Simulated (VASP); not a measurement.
# Ta (Fm-3m) in VASP: a series of runs, part 2 of 2

VASP 6.6.1.

### 3 Electric field gradients, PBE (volume scaled by 0.9405)

Contents of INCAR:

```
SYSTEM = Ta
PREC = Accurate
ENCUT = 400
EDIFF = 1E-8
ISMEAR = -1
SIGMA = 0.05
LREAL = .False.
LASPH = .True.
NELM = 120
ALGO = Normal
ISIF = 2
LWAVE = .False.
LCHARG = .False.
GGA = PE
LEFG = .True.
NBANDS = 12
GGA_COMPAT = .False.
```

Contents of KPOINTS:

```
Automatic mesh
0
Gamma
  14 14 14
  0 0 0
```

Contents of POSCAR:

```
Ta
1.0
    0.0000000000      2.0685896787      2.0685896787
    2.0685896787      0.0000000000      2.0685896787
    2.0685896787      2.0685896787      0.0000000000
Ta
1
Direct
    0.0000000000      0.0000000000      0.0000000000
```

Potentials or basis: VASP PAW PBE potentials, release 64 (Ta_pv).

On the command line:

```console
$ cat potpaw_PBE.64/Ta_pv/POTCAR > POTCAR
$ mpirun -np 1 vasp_std > vasp.out
```

OUTCAR:

```text
SYSTEM = Ta
   PREC = Accurate
   ENCUT = 400
   EDIFF = 1E-8
   ISMEAR = -1
   LREAL = .False.
   LASPH = .True.
   NELM = 120
   ISIF = 2
   GGA = PE

 ion  position               nearest neighbor table
   1  0.000  0.000  0.000-

  LATTYP: Found a face centered cubic cell.
 ALAT       =     4.1371793574

  Lattice vectors:

 A1 = (   0.0000000000,   2.0685896787,   2.0685896787)
 A2 = (   2.0685896787,   0.0000000000,   2.0685896787)
 A3 = (   2.0685896787,   2.0685896787,   0.0000000000)

Analysis of symmetry for initial positions (statically):
=====================================================================
 Subroutine PRICEL returns:
 Original cell was already a primitive cell.

 Routine SETGRP: Setting up the symmetry group for a
 face centered cubic supercell.

 Subroutine GETGRP returns: Found 48 space group operations
 (whereof 48 operations were pure point group operations)
 out of a pool of 48 trial point group operations.

The static configuration has the point symmetry O_h .

Analysis of symmetry for dynamics (positions and initial velocities):
=====================================================================
 Subroutine PRICEL returns:
 Original cell was already a primitive cell.

 Routine SETGRP: Setting up the symmetry group for a
 face centered cubic supercell.

 Subroutine GETGRP returns: Found 48 space group operations
 (whereof 48 operations were pure point group operations)
 out of a pool of 48 trial point group operations.

The dynamic configuration has the point symmetry O_h .

 Subroutine INISYM returns: Found 48 space group operations
 (whereof 48 operations are pure point group operations),
[... 151 lines left out ...]
      2     -27.3867      2.00000
      3     -27.3867      2.00000
      4      -2.3576      2.00000
      5       6.4438      0.00059
      6       6.4438      0.00059
      7       6.4438      0.00059
      8       9.6924      0.00000
      9       9.6924      0.00000
     10      18.6510      0.00000
     11      20.3507      0.00000
     12      23.7984      0.00000
[... 331 lines left out ...]
 k-point    24 :       0.2857    0.1429    0.0000
  band No.  band energies     occupation
      1     -28.0209      2.00000
      2     -27.5555      2.00000
      3     -27.5433      2.00000
      4       0.3306      2.00000
      5       4.5915      2.00000
      6       6.5720      0.00005
      7       7.5949      0.00000
      8       8.9558      0.00000
      9      10.7557      0.00000
     10      20.3166      0.00000
     11      20.4697      0.00000
     12      23.6249      0.00000

 [... further k-points ...]
[... 5 lines left out ...]
  --------------------------------------------------------------------------------------
  -------------------------------------------------------------------------------------
  Total        1.4513906      1.4513906      1.4513906     -0.0000000      0.0000000     -0.0000000
  in kB      131.3535545    131.3535545    131.3535545     -0.0000000      0.0000000     -0.0000000
  external PRESSURE =     131.3535545 kB  Pullay stress =       0.0000000 kB

 VOLUME and BASIS-vectors are now :
 -----------------------------------------------------------------------------
  energy-cutoff  :      400.00
  volume of cell :       17.70
      direct lattice vectors                 reciprocal lattice vectors
     0.000000000  2.068589679  2.068589679    -0.241710575  0.241710575  0.241710575
     2.068589679  0.000000000  2.068589679     0.241710575 -0.241710575  0.241710575
     2.068589679  2.068589679  0.000000000     0.241710575  0.241710575 -0.241710575

 POSITION                                       TOTAL-FORCE (eV/Angst)
 -----------------------------------------------------------------------------------
      0.00000      0.00000      0.00000        -0.000000     -0.000000     -0.000000
 -----------------------------------------------------------------------------------
    total drift:                                0.000000     -0.000000      0.000000

  FREE ENERGIE OF THE ION-ELECTRON SYSTEM (eV)
  ---------------------------------------------------
  free  energy   TOTEN  =       -11.5330407119 eV

  energy  without entropy=      -11.5236449548  energy(sigma->0) =      -11.52834283

 Electric field gradients (V/A^2)
---------------------------------------------------------------------
 ion       V_xx      V_yy      V_zz      V_xy      V_xz      V_yz
---------------------------------------------------------------------
   1      -0.000     0.000    -0.000    -0.000    -0.000    -0.000
---------------------------------------------------------------------

 Electric field gradients after diagonalization (V/A^2)
 (convention: |V_zz| > |V_xx| > |V_yy|)
----------------------------------------------------------------------
 ion       V_xx      V_yy      V_zz     asymmetry (V_yy - V_xx)/ V_zz
----------------------------------------------------------------------
   1       0.000     0.000    -0.001       0.000
----------------------------------------------------------------------

           NMR quadrupolar parameters

 Cq : quadrupolar parameter    Cq=e*Q*V_zz/h
 eta: asymmetry parameters     (V_yy - V_xx)/ V_zz
 Q  : nuclear electric quadrupole moment in mb (millibarn)
----------------------------------------------------------------------
 ion       Cq(MHz)       eta       Q (mb)
----------------------------------------------------------------------
   1      -0.000       0.000       1.000
----------------------------------------------------------------------
```

OSZICAR:

```text
N       E                     dE             d eps       ncg     rms          rms(c)
DAV:   1     0.527979322699E+02    0.52798E+02   -0.53214E+03  2512   0.725E+02
DAV:   2    -0.111501194657E+02   -0.63948E+02   -0.62488E+02  2808   0.219E+02
DAV:   3    -0.119883352207E+02   -0.83822E+00   -0.83350E+00  2944   0.246E+01
DAV:   4    -0.119903852629E+02   -0.20500E-02   -0.20499E-02  2824   0.135E+00
DAV:   5    -0.119903922486E+02   -0.69857E-05   -0.69849E-05  2940   0.721E-02    0.137E+01
DAV:   6    -0.116462688429E+02    0.34412E+00   -0.27462E-01  2924   0.566E+00    0.679E+00
DAV:   7    -0.115346363491E+02    0.11163E+00   -0.30360E-01  2888   0.530E+00    0.342E-01
DAV:   8    -0.115331847117E+02    0.14516E-02   -0.68431E-03  2700   0.810E-01    0.247E-01
DAV:   9    -0.115330467605E+02    0.13795E-03   -0.32894E-04  2892   0.189E-01    0.274E-02
DAV:  10    -0.115330406219E+02    0.61386E-05   -0.74927E-06  2764   0.283E-02    0.197E-03
DAV:  11    -0.115330408530E+02   -0.23115E-06   -0.13712E-07  2848   0.411E-03    0.391E-04
DAV:  12    -0.115330406917E+02    0.16134E-06   -0.21577E-09  1744   0.401E-04    0.144E-04
DAV:  13    -0.115330407132E+02   -0.21562E-07   -0.25905E-10  1392   0.170E-04    0.236E-05
DAV:  14    -0.115330407119E+02    0.13504E-08   -0.43915E-11  1316   0.771E-05
   1 F= -.11533041E+02 E0= -.11528343E+02  d E =-.939576E-02
```

stdout:

```text
POSCAR found type information on POSCAR Ta
 POSCAR found :  1 types and       1 ions
 scaLAPACK will be used
 LDA part: xc-table for (Slater+PW92), standard interpolation
 POSCAR, INCAR and KPOINTS ok, starting setup
 FFT: planning ... GRIDC
 FFT: planning ... GRID_SOFT
 FFT: planning ... GRID
 WAVECAR not read
 entering main loop
ion   1
```

It took 24 s on 1 thread of Intel Xeon 8259CL, shared host; peak memory 0.13 GiB.

Results:

```yaml
Free_energy: -11.5330 eV
Pressure: 13.1 GPa
```

Levels at points of the mesh, in eV from the Fermi level:
| k point | band 2 | band 3 | band 4 | band 5 | band 6 | band 7 | band 8 | band 9 |
| --- | --- | --- | --- | --- | --- | --- | --- | --- |
| (0.00, 0.00, 0.00) | -33.42 | -33.42 | -8.40 | 0.41 | 0.41 | 0.41 | 3.65 | 3.65 |
| (0.50, 0.00, 0.00) | -33.59 | -33.59 | -4.89 | 0.15 | 0.15 | 0.87 | 6.19 | 6.19 |
| (0.50, 0.50, 0.00) | -33.87 | -33.87 | -4.75 | -3.66 | 3.23 | 6.19 | 6.95 | 6.95 |

Caveat: the cell differs from its parent crystal (volume scaled by 0.9405); without QUAD_EFG the Cq values of the log hold for a quadrupole moment of 1 mb, not for the nuclei; spin-orbit coupling is left out, which moves the levels of the heavy elements.

### 4 Electric field gradients, PBE

This run uses another cell than the first one, of 17.70 Å³/atom, 0.940 times its volume.

Contents of INCAR:

```
  ALGO = Normal
  EDIFF = 1E-8
  ENCUT = 400
  GGA = PE
  GGA_COMPAT = F
  ISIF = 2
  ISMEAR = -1
  LASPH = T
  LCHARG = F
  LEFG = T
  LREAL = F
  LWAVE = F
  NBANDS = 12
  NELM = 120
  PREC = Accurate
  SIGMA = 0.05
```

Contents of KPOINTS:

```
k-points
0
Gamma
  14 14 14
```

POSCAR is that of step 3.

Potentials or basis: VASP PAW PBE potentials, release 64 (Ta_pv).

On the command line:

```console
$ cat potpaw_PBE.64/Ta_pv/POTCAR > POTCAR
$ mpirun -np 1 vasp_std > vasp.out
```

OUTCAR:

```text
EDIFF = 1E-8
   ENCUT = 400
   GGA = PE
   ISIF = 2
   ISMEAR = -1
   LASPH = T
   LREAL = F
   NELM = 120
   PREC = Accurate

 ion  position               nearest neighbor table
   1  0.000  0.000  0.000-

  LATTYP: Found a face centered cubic cell.
 ALAT       =     4.1371793574

  Lattice vectors:

 A1 = (   0.0000000000,   2.0685896787,   2.0685896787)
 A2 = (   2.0685896787,   0.0000000000,   2.0685896787)
 A3 = (   2.0685896787,   2.0685896787,   0.0000000000)

Analysis of symmetry for initial positions (statically):
=====================================================================
 Subroutine PRICEL returns:
 Original cell was already a primitive cell.

 Routine SETGRP: Setting up the symmetry group for a
 face centered cubic supercell.

 Subroutine GETGRP returns: Found 48 space group operations
 (whereof 48 operations were pure point group operations)
 out of a pool of 48 trial point group operations.

The static configuration has the point symmetry O_h .

Analysis of symmetry for dynamics (positions and initial velocities):
=====================================================================
 Subroutine PRICEL returns:
 Original cell was already a primitive cell.

 Routine SETGRP: Setting up the symmetry group for a
 face centered cubic supercell.

 Subroutine GETGRP returns: Found 48 space group operations
 (whereof 48 operations were pure point group operations)
 out of a pool of 48 trial point group operations.

The dynamic configuration has the point symmetry O_h .

 Subroutine INISYM returns: Found 48 space group operations
 (whereof 48 operations are pure point group operations),
 and found     1 'primitive' translations

----------------------------------------------------------------------------------------

                                     Primitive cell

  volume of cell :      17.7033

  direct lattice vectors                    reciprocal lattice vectors
     0.000000000  2.068589679  2.068589679    -0.241710575  0.241710575  0.241710575
     2.068589679  0.000000000  2.068589679     0.241710575 -0.241710575  0.241710575
     2.068589679  2.068589679  0.000000000     0.241710575  0.241710575 -0.241710575

  length of vectors
     2.925427579  2.925427579  2.925427579     0.418654996  0.418654996  0.418654996

  position of ions in fractional coordinates (direct lattice)
     0.000000000  0.000000000  0.000000000

  ion indices of the primitive-cell ions
   primitive index   ion index
                 1           1

----------------------------------------------------------------------------------------

 KPOINTS: k-points

Automatic generation of k-mesh.
 Grid dimensions read from file:
 generate k-points for:   14   14   14

 Generating k-lattice:

  Cartesian coordinates                     Fractional coordinates (reciprocal lattice)
    -0.017265041  0.017265041  0.017265041     0.071428571  0.000000000  0.000000000
[... 65 lines left out ...]
   ISIF   =      2    stress and relaxation
   ISYM   =      2    0-nonsym 1-usesym 2-fastsym
   POTIM  = 0.5000    time-step for ionic-motion
   TEBEG  =    0.0;   TEEND  =   0.0 temperature during run
   PSTRESS=    0.0 pullay stress
   NELECT =      11.0000    total number of electrons
   NUPDOWN=      -1.0000    fix difference up-down
   EMIN   =  10.00;   EMAX   =-10.00  energy-range for DOS
   EFERMI =   0.00;   METHOD = LEGACY
   ISMEAR =    -1;   SIGMA  =   0.05  broadening in eV -4-tet -1-fermi 0-gaus
   EFERMI_NEDOS =   21; number of points for ismear=-14 and -15
   IALGO  =     38    algorithm
   IMIX   =      4    mixing-type and parameters
     AMIX     =   0.40;   BMIX     =  1.00
     AMIX_MAG =   1.60;   BMIX_MAG =  1.00
  volume/ion in A,a.u.               =      17.70       119.47
  Fermi-wavevector in a.u.,A,eV,Ry     =   1.396973  2.639896 26.552230  1.951534
  Thomas-Fermi vector in A             =   2.520275
   LORBIT       =      0    0 simple, 1 ext, 2 COOP (PROOUT), +10 PAW based schemes
   GGA     = PE    functional components
   LHFCALC =     F    Hartree Fock is set to
   AEXX    =    0.0000 exact exchange contribution
   IVDW    =     0    specifies the selected vdW correction
   LEPSILON=     F    determine dielectric tensor
   LRPA    =     F    only Hartree local field effects (RPA)
 non-spin polarized calculation
  energy-cutoff  :      400.00
  volume of cell :       17.70
 maximum number of plane-waves:       332
   NGX =  9   NGY =  9   NGZ =  9

 number of electron      10.9999995 magnetization

 Free energy of the ion-electron system (eV)
  ---------------------------------------------------
  ext. energy  EPLUGINS =         0.00000000
  ---------------------------------------------------
  free energy    TOTEN  =       -11.53304071 eV

  energy without entropy =      -11.52364495  energy(sigma->0) =      -11.52834283

 E-fermi :   6.0376     XC(G=0): -12.7094

 val. band max:        6.0269867135   @ k =  -0.4286   0.2143   0.0714
 cond. band min:       6.0706428232   @ k =   0.3571   0.2143   0.0714
 fundamental gap:      0.0436561097
 Fermi energy:         6.0376468766

 k-point     1 :       0.0000    0.0000    0.0000
  band No.  band energies     occupation
      1     -27.3867      2.00000
      2     -27.3867      2.00000
      3     -27.3867      2.00000
      4      -2.3576      2.00000
      5       6.4438      0.00059
      6       6.4438      0.00059
      7       6.4438      0.00059
      8       9.6924      0.00000
      9       9.6924      0.00000
     10      18.6510      0.00000
     11      20.3507      0.00000
     12      23.7984      0.00000
[... 331 lines left out ...]
 k-point    24 :       0.2857    0.1429    0.0000
  band No.  band energies     occupation
      1     -28.0209      2.00000
      2     -27.5555      2.00000
      3     -27.5433      2.00000
      4       0.3306      2.00000
      5       4.5915      2.00000
      6       6.5720      0.00005
      7       7.5949      0.00000
      8       8.9558      0.00000
      9      10.7557      0.00000
     10      20.3166      0.00000
     11      20.4697      0.00000
     12      23.6249      0.00000

 [... further k-points ...]
[... 5 lines left out ...]
  --------------------------------------------------------------------------------------
  -------------------------------------------------------------------------------------
  Total        1.4513906      1.4513906      1.4513906     -0.0000000      0.0000000     -0.0000000
  in kB      131.3535545    131.3535545    131.3535545     -0.0000000      0.0000000     -0.0000000
  external PRESSURE =     131.3535545 kB  Pullay stress =       0.0000000 kB

 VOLUME and BASIS-vectors are now :
 -----------------------------------------------------------------------------
  energy-cutoff  :      400.00
  volume of cell :       17.70
      direct lattice vectors                 reciprocal lattice vectors
     0.000000000  2.068589679  2.068589679    -0.241710575  0.241710575  0.241710575
     2.068589679  0.000000000  2.068589679     0.241710575 -0.241710575  0.241710575
     2.068589679  2.068589679  0.000000000     0.241710575  0.241710575 -0.241710575

 POSITION                                       TOTAL-FORCE (eV/Angst)
 -----------------------------------------------------------------------------------
      0.00000      0.00000      0.00000        -0.000000     -0.000000     -0.000000
 -----------------------------------------------------------------------------------
    total drift:                                0.000000     -0.000000      0.000000

  FREE ENERGIE OF THE ION-ELECTRON SYSTEM (eV)
  ---------------------------------------------------
  free  energy   TOTEN  =       -11.5330407119 eV

  energy  without entropy=      -11.5236449548  energy(sigma->0) =      -11.52834283

 Electric field gradients (V/A^2)
---------------------------------------------------------------------
 ion       V_xx      V_yy      V_zz      V_xy      V_xz      V_yz
---------------------------------------------------------------------
   1      -0.000     0.000    -0.000    -0.000    -0.000    -0.000
---------------------------------------------------------------------

 Electric field gradients after diagonalization (V/A^2)
 (convention: |V_zz| > |V_xx| > |V_yy|)
----------------------------------------------------------------------
 ion       V_xx      V_yy      V_zz     asymmetry (V_yy - V_xx)/ V_zz
----------------------------------------------------------------------
   1       0.000     0.000    -0.001       0.000
----------------------------------------------------------------------

           NMR quadrupolar parameters

 Cq : quadrupolar parameter    Cq=e*Q*V_zz/h
 eta: asymmetry parameters     (V_yy - V_xx)/ V_zz
 Q  : nuclear electric quadrupole moment in mb (millibarn)
----------------------------------------------------------------------
 ion       Cq(MHz)       eta       Q (mb)
----------------------------------------------------------------------
   1      -0.000       0.000       1.000
----------------------------------------------------------------------
```

OSZICAR:

```text
N       E                     dE             d eps       ncg     rms          rms(c)
DAV:   1     0.527979322699E+02    0.52798E+02   -0.53214E+03  2512   0.725E+02
DAV:   2    -0.111501194657E+02   -0.63948E+02   -0.62488E+02  2808   0.219E+02
DAV:   3    -0.119883352207E+02   -0.83822E+00   -0.83350E+00  2944   0.246E+01
DAV:   4    -0.119903852629E+02   -0.20500E-02   -0.20499E-02  2824   0.135E+00
DAV:   5    -0.119903922486E+02   -0.69857E-05   -0.69849E-05  2940   0.721E-02    0.137E+01
DAV:   6    -0.116462688429E+02    0.34412E+00   -0.27462E-01  2924   0.566E+00    0.679E+00
DAV:   7    -0.115346363491E+02    0.11163E+00   -0.30360E-01  2888   0.530E+00    0.342E-01
DAV:   8    -0.115331847117E+02    0.14516E-02   -0.68431E-03  2700   0.810E-01    0.247E-01
DAV:   9    -0.115330467605E+02    0.13795E-03   -0.32894E-04  2892   0.189E-01    0.274E-02
DAV:  10    -0.115330406219E+02    0.61386E-05   -0.74927E-06  2764   0.283E-02    0.197E-03
DAV:  11    -0.115330408530E+02   -0.23115E-06   -0.13712E-07  2848   0.411E-03    0.391E-04
DAV:  12    -0.115330406917E+02    0.16134E-06   -0.21577E-09  1744   0.401E-04    0.144E-04
DAV:  13    -0.115330407132E+02   -0.21562E-07   -0.25905E-10  1392   0.170E-04    0.236E-05
DAV:  14    -0.115330407119E+02    0.13504E-08   -0.43915E-11  1316   0.771E-05
   1 F= -.11533041E+02 E0= -.11528343E+02  d E =-.939576E-02
```

stdout:

```text
POSCAR found type information on POSCAR Ta
 POSCAR found :  1 types and       1 ions
 scaLAPACK will be used
 LDA part: xc-table for (Slater+PW92), standard interpolation
 POSCAR, INCAR and KPOINTS ok, starting setup
 FFT: planning ... GRIDC
 FFT: planning ... GRID_SOFT
 FFT: planning ... GRID
 WAVECAR not read
 entering main loop
ion   1
```

It took 23 s on 1 thread of Intel Xeon 8259CL, shared host; peak memory 0.13 GiB.

Results:

- Free energy: -11.5330 eV
- Pressure: 13.1 GPa

Caveat: without QUAD_EFG the Cq values of the log hold for a quadrupole moment of 1 mb, not for the nuclei; spin-orbit coupling is left out, which moves the levels of the heavy elements.
